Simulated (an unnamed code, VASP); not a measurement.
Given: the input of a run of VASP 6.6.1 on CaS.

INCAR

```
SYSTEM = CaS
  ALGO = Normal
  EDIFF = 1E-6
  ENCUT = 500
  GGA = PE
  GGA_COMPAT = .False.
  ISIF = 2
  ISMEAR = -1
  LASPH = .True.
  LCHARG = .True.
  LELF = .True.
  LREAL = .False.
  LVHAR = .True.
  LWAVE = .False.
  NBANDS = 15
  NELM = 120
  PREC = Accurate
  SIGMA = 0.05
```

The input KPOINTS:

```
k-points
0
Gamma
  8 8 8
  0 0 0
```

POSCAR

```
CaS
1.0
    0.0000000000      2.8987592541      2.8987592541
    2.8987592541      0.0000000000      2.8987592541
    2.8987592541      2.8987592541      0.0000000000
Ca S
1 1
Direct
    0.0000000000      0.0000000000      0.0000000000
    0.5000000000      0.5000000000      0.5000000000
```

Potentials or basis: VASP PAW PBE potentials, release 64 (Ca_sv, S).

The run is started by

```bash
$ cat potpaw_PBE.64/Ca_sv/POTCAR potpaw_PBE.64/S/POTCAR > POTCAR
$ mpirun -np 1 vasp_std > vasp.out
```

**Question.** Translate it to the unnamed code. Potentials there: all-electron LAPW, scalar-relativistic.

**Answer.** As run (the cutoff follows the program's own potentials):

The input input.yaml:

```yaml
crystal:
  lattice:
    - [0.0, 2.8987592541, 2.8987592541]
    - [2.8987592541, 0.0, 2.8987592541]
    - [2.8987592541, 2.8987592541, 0.0]
  atoms:
    - { symbol: Ca, position: [0.0, 0.0, 0.0] }
    - { symbol: S, position: [0.5, 0.5, 0.5] }
kpoints:
  mp_grid: { grid: [8, 8, 8] }
scf:
  occupations: { method: fermi_dirac, width: 0.05 }
hamiltonian:
  xc: pbe
  pseudopotentials: { kind: all_electron, lapw: { basis_error: 0.0005 } }
output:
  forces: true
  stress: true
  eigenvalues: true
```

Potentials or basis: all-electron LAPW, scalar-relativistic.

Run with:

```sh
$ dft run input.yaml --threads 1 --pin off --max-ram 3072MiB --backend cpu --events-out ev --progress --plain --runs-dir out
```

Both were run:

|  | VASP | unnamed code | unnamed code less VASP |
| --- | --- | --- | --- |
| gap on the k mesh at the Fermi level (eV) | 2.47 | 2.47 | +0.004 |
| least direct gap on the mesh (eV) | 3.24 | 3.24 | +0.004 |
| pressure (GPa) | -2.2 | -2.3 | -0.12 |

The unnamed code ran all-electron here, and VASP with PAW potentials.

Cost of the runs:

|  | VASP | unnamed code |
| --- | --- | --- |
| wall time | not given | 3.9 s |
| run on | 1 core | 1 thread |
| processor | Intel Xeon 6975P-C (Granite Rapids) | Arm Neoverse V1 |
| launch command | `mpirun -np 1 vasp_std > vasp.out` | `dft run input.yaml --threads 1 --pin off --max-ram 3072MiB --backend cpu --events-out ev --progress --plain --runs-dir out` |

Each time is that of a single run on a host shared with other jobs, which can slow it. A run may also have computed things that aren't shown. The unnamed code was a development build. These times show the scale of the cost.
